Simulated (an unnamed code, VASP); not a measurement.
## CuO in VASP and in the unnamed code

```
CELL_PARAMETERS angstrom
2.34044 -1.71078 -0.02293
2.31974 1.68246 -0.01014
-0.89088 0.02409 5.07863
ATOMIC_POSITIONS crystal
Cu 0.99173 0.49395 0.99449
Cu 0.49091 0.98042 0.49879
O 0.57340 0.39839 0.25770
O 0.39187 0.56104 0.73971
```

Change from the starting cell: kmesh displaced: [8, 8, 4] Gamma-centred.

Alike in both runs: task single point; functional PBE; k mesh 8 × 8 × 4; occupations gaussian, width 0.1 eV; no spin polarisation.

```csv
,VASP,unnamed code
version,VASP 6.6.1,unnamed code
potentials or method,"VASP PAW PBE potentials, release 64 (Cu_sv_GW, O)","scalar-relativistic, plane waves, PAW"
plane-wave cutoff (eV),820,420
valence electrons in the cell,50,50
```

```tsv
	VASP	unnamed code	unnamed code less VASP
gap on the k mesh at the Fermi level (eV)	none	none	-
pressure (GPa)	6.2	7.2	+1.03
traceless stress, the component that is largest in VASP (GPa)	2.17	2.15	-0.018
rms of the force components (eV/Å)	0.332	0.331	-0.0010
```

Atom by atom the forces differ by 0.005 eV/Å (rms over components). A gap of «none» marks a metal or a gap that the smearing closes.

Cost of the runs:

|  | VASP | unnamed code |
| --- | --- | --- |
| wall time | not given | 12 s |
| run on | 1 core | 1 thread |
| processor | Intel Xeon 6975P-C (Granite Rapids) | Arm Neoverse V2 |
| launch command | `mpirun -np 1 vasp_std > vasp.out` | `dft run input.yaml --threads 1 --pin off --max-ram 2560MiB --backend cpu --events-out ev --progress --plain --runs-dir out` |

Each time is that of a single run on a shared host, so it is rough. A run may also have computed things that aren't shown. The unnamed code was a development build. These times show the scale of the cost.
